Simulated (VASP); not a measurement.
Wanted: the native input for a VASP 6.6.1 run.

| Property | Result |
| --- | --- |
| Task | single point |
| Functional | LDA |
| Potentials or basis | VASP PAW LDA potentials, release 64 (K_sv, V_sv, F) |
| Cutoff | 520 eV |
| k mesh | 5 × 5 × 5 |
| Occupations | gaussian, width 0.05 eV |
| Spin | no spin polarisation |
| Hubbard terms | V d U = 3.0 eV |
| Dipole correction | no |
| Further INCAR settings | ALGO = Normal; EDIFF = 1e-06; NBANDS = 30 |

The structure of KVF3 lies in POSCAR:

```
KVF3
1.0
    4.1310003900      0.0000000000      0.0000000000
    0.0000000000      4.1310003900      0.0000000000
    0.0000000000      0.0000000000      4.1310003900
K V F
1 1 3
Direct
    0.0000000000      0.0000000000      0.0000000000
    0.5000000000      0.5000000000      0.5000000000
    0.5000000000      0.5000000000      0.0000000000
    0.0000000000      0.5000000000      0.5000000000
    0.5000000000      0.0000000000      0.5000000000
```

The input as run:

INCAR

```
PREC = Accurate ; ENCUT = 520
EDIFF = 1E-6 ; ISMEAR = 0
SIGMA = 0.05 ; LREAL = F
LASPH = T ; NELM = 150
ALGO = Normal ; ISIF = 2
LWAVE = F ; LCHARG = T
LMAXMIX = 4 ; LDAU = T
LDAUTYPE = 2 ; LDAUL = -1 2 -1
LDAUU = 0 3 0 ; LDAUJ = 0 0 0
LDAUPRINT = 1 ; GGA = CA
LELF = T ; LVHAR = T
NBANDS = 30
```

KPOINTS

```
Automatic mesh
0
Gamma
  5 5 5
```

Potentials or basis: VASP PAW LDA potentials, release 64 (K_sv, V_sv, F).

The run is started by

```bash
$ cat potpaw_LDA.64/K_sv/POTCAR potpaw_LDA.64/V_sv/POTCAR potpaw_LDA.64/F/POTCAR > POTCAR
$ mpirun -np 1 vasp_std > vasp.out
```

It gave:

The pressure is -7.9 GPa.

Caveat: an odd number of electrons without spin polarisation forces a metal; a magnetic or distorted state may lie lower; the run has no spin polarisation; U without spin polarisation on a metal has little footing.

Wall time 9.3 s on 1 thread of Intel(R) Xeon(R) Platinum 8488C (Sapphire Rapids) (shared host), peak memory 0.16 GiB.
